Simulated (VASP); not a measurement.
Wanted: the native input for a VASP 6.6.1 run.

* Task: single point
* Functional: PBE
* Potentials or basis: VASP PAW PBE potentials, release 64 (P)
* Cutoff: 400 eV
* k mesh: 4 × 6 × 1
* Occupations: gaussian, width 0.01 eV
* Spin: no spin polarisation
* Dipole correction: yes
* Further INCAR settings: ALGO = Normal; EDIFF = 1e-06; NBANDS = 18; NELMDL = -8

The structure of P lies in POSCAR:

```
P
1.0
    4.6274954316      0.0000000000      0.0000000000
    0.0000000000      3.2918635005      0.0000000000
    0.0000000000      0.0000000000     27.8195791164
P
4
Direct
    0.0912379300      0.0000000000      0.3789328423
    0.4087620700      0.5000000000      0.3789328423
    0.5912379300      0.5000000000      0.3040393882
    0.9087620700      0.0000000000      0.3040393882
```

The input as run:

INCAR

```
PREC = Accurate
ENCUT = 400
EDIFF = 1E-6
ISMEAR = 0
SIGMA = 0.01
LREAL = False
LASPH = True
NELM = 120
ALGO = Normal
ISIF = 2
LWAVE = False
LCHARG = False
LDIPOL = True
IDIPOL = 3
DIPOL = 0.5 0.5 0.341
GGA = PE
NBANDS = 18
GGA_COMPAT = False
NELMDL = -8
```

KPOINTS

```
regular mesh
0
Gamma
  4 6 1
```

Potentials or basis: VASP PAW PBE potentials, release 64 (P).

The run is started by

```console
$ cat potpaw_PBE.64/P/POTCAR > POTCAR
$ mpirun -np 1 vasp_std > vasp.out
```

It gave:

```yaml
Largest_force: 0.220 eV/Å
Band_gap_on_the_k_mesh: 0.93 eV
```

It took 2.3 min on 1 thread of Intel Xeon 8481C (shared host), peak memory 0.37 GiB.
